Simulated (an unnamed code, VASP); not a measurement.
**One calculation of Ba2Re, two programs**

Contents of INCAR:

```
SYSTEM = Ba2Re
ALGO = Normal ; EDIFF = 1E-6
ENCUT = 560 ; GGA = PE
GGA_COMPAT = .FALSE. ; ISIF = 2
ISMEAR = 0 ; LASPH = .TRUE.
LCHARG = .FALSE. ; LREAL = .FALSE.
LWAVE = .FALSE. ; NBANDS = 44
NELM = 120 ; PREC = Accurate
SIGMA = 0.1
```

KPOINTS

```
k-points
0
G
  6 6 2
  0 0 0
```

Contents of POSCAR:

```
Ba2Re
1.0
    3.6844511428      0.0000000000      0.0000000000
   -1.8422255714      3.1908282887      0.0000000000
    0.0000000000      0.0000000000     14.3310040645
Ba Re
4 2
Direct
    0.3333333333      0.6666666667      0.6275000000
    0.6666666667      0.3333333333      0.1275000000
    0.3333333333      0.6666666667      0.8725000000
    0.6666666667      0.3333333333      0.3725000000
    0.3333333333      0.6666666667      0.2500000000
    0.6666666667      0.3333333333      0.7500000000
```

Input for the unnamed code:

```yaml
crystal:
  lattice:
    - [3.6844511428, 0.0, 0.0]
    - [-1.8422255714, 3.1908282887, 0.0]
    - [0.0, 0.0, 14.3310040645]
  atoms:
    - { symbol: Ba, position: [0.3333333333, 0.6666666667, 0.6275] }
    - { symbol: Ba, position: [0.6666666667, 0.3333333333, 0.1275] }
    - { symbol: Ba, position: [0.3333333333, 0.6666666667, 0.8725] }
    - { symbol: Ba, position: [0.6666666667, 0.3333333333, 0.3725] }
    - { symbol: Re, position: [0.3333333333, 0.6666666667, 0.25] }
    - { symbol: Re, position: [0.6666666667, 0.3333333333, 0.75] }
basis:
  ecutwfc: 420
kpoints:
  mp_grid: { grid: [6, 6, 2] }
hamiltonian:
  xc: pbe
scf:
  occupations: { method: gaussian, width: 0.1 }
  lower_state_search: "off"
output:
  forces: true
  stress: true
  eigenvalues: true
```

Alike in both runs: task single point; functional PBE; k mesh 6 × 6 × 2; occupations gaussian, width 0.1 eV; no spin polarisation.

|  | VASP | unnamed code |
| --- | --- | --- |
| version | VASP 6.6.1 | unnamed code |
| potentials or method | VASP PAW PBE potentials, release 64 (Ba_sv, Re_sv_GW) | scalar-relativistic, plane waves, PAW |
| plane-wave cutoff (eV) | 560 | 420 |
| valence electrons in the cell | 70 | 70 |

The unnamed code gave:

| Item | Value |
| --- | --- |
| gap on the k mesh at the Fermi level (eV) | none |
| pressure (GPa) | 17.9 |
| traceless stress, the component that is largest in VASP (GPa) | 7.41 |
| rms of the force components (eV/Å) | 1.699 |

Problem. Estimate VASP's values.

Solution. gap on the k mesh at the Fermi level (eV): none; pressure (GPa): 21.6; traceless stress, the component that is largest in VASP (GPa): 7.87; rms of the force components (eV/Å): 2.016.

Atom by atom the forces differ by 0.317 eV/Å (rms over components). A gap of «none» marks a metal or a gap that the smearing closes.

Spin-orbit coupling is off throughout.

Run times:

- unnamed code: 7.1 s of wall time on 1 thread of an Intel Xeon Platinum 8375C (Ice Lake), started by `dft run input.yaml --threads 1 --pin off --max-ram 2560MiB --backend cpu --events-out ev --progress --plain --runs-dir out`.

Each run was timed once on a host shared with other jobs, which can slow it. A run may also have computed things that aren't shown. The unnamed code was a development build.
